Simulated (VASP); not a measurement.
# SrNbO3: single point with r2SCAN+U

Crystal: SrNbO3.

```xyz
5
Lattice="4.1615 0.0000 0.0000 0.0000 4.1615 0.0000 0.0000 0.0000 4.1615" Properties=species:S:1:pos:R:3 pbc="T T T"
Nb    0.0000    0.0000    0.0000
O     2.0807    0.0000    0.0000
O     0.0000    2.0807    0.0000
O     0.0000    0.0000    2.0807
Sr    2.0807    2.0807    2.0807
```

```yaml
Program: VASP 6.6.1
Task: single point
Functional: r2SCAN
Potentials_or_basis: VASP PAW PBE potentials, release 64 (Nb_sv, O, Sr_sv)
Cutoff: 660 eV
k_mesh: 6 × 6 × 6
Occupations: gaussian, width 0.0494 eV
Spin: collinear spin
Starting_moments: "[1.0, 0.0, 0.0, 0.0, 0.0] μB"
Hubbard_terms: Nb d U = 1.57 eV
```

```
Pressure                                              : -12.9 GPa
Net moment                                            : 0.50 μB per cell
Site moments                                          : Nb +0.42; O -0.01; Sr +0.00 μB
Valence electrons inside the program's atomic spheres : Nb 10.22; O 5.04; Sr 7.99
```

Levels at points of the mesh, in eV from the Fermi level:
Spin up:
```csv
k point,band 16,band 17,band 18,band 19,band 20,band 21,band 22,band 23,band 24,band 25
"(0.00, 0.00, 0.00)",-4.83,-4.83,-4.34,-4.34,-4.34,-1.43,-1.43,-1.43,1.54,1.86
"(0.50, 0.00, 0.00)",-5.98,-5.97,-5.40,-4.56,-4.56,-1.22,0.84,0.84,2.39,3.30
"(0.50, 0.50, 0.00)",-6.33,-5.26,-5.26,-5.18,-3.90,0.87,0.87,1.70,2.98,4.25
"(0.50, 0.50, 0.50)",-7.41,-7.41,-3.83,-3.83,-3.83,1.92,1.92,1.92,3.01,3.01
```
Spin down:
| k point | band 18 | band 19 | band 20 | band 21 | band 22 | band 23 |
| --- | --- | --- | --- | --- | --- | --- |
| (0.00, 0.00, 0.00) | -4.36 | -4.36 | -4.36 | -0.67 | -0.67 | -0.67 |
| (0.50, 0.00, 0.00) | -5.41 | -4.57 | -4.57 | -0.41 | 1.52 | 1.52 |
| (0.50, 0.50, 0.00) | -5.26 | -5.18 | -3.92 | 1.55 | 1.55 | 2.40 |
| (0.50, 0.50, 0.50) | -3.85 | -3.85 | -3.85 | 2.66 | 2.66 | 2.66 |

Eigenvalues of the final occupation matrices:
| site | spin | trace | eigenvalues |
| --- | --- | --- | --- |
| site 1 d | 1 | 1.21 | 0.20 0.20 0.27 0.27 0.27 |
| site 1 d | 2 | 0.80 | 0.14 0.14 0.14 0.19 0.19 |

It took 7.2 min on 1 thread of Oxide Virtual Turin-like Processor, on a shared host, peak memory 0.29 GiB.

Caveat: the cell stands under tension; a moment this small can come from the mesh or the smearing; the PAW data sets were made with another functional, which shifts forces and pressure a little.
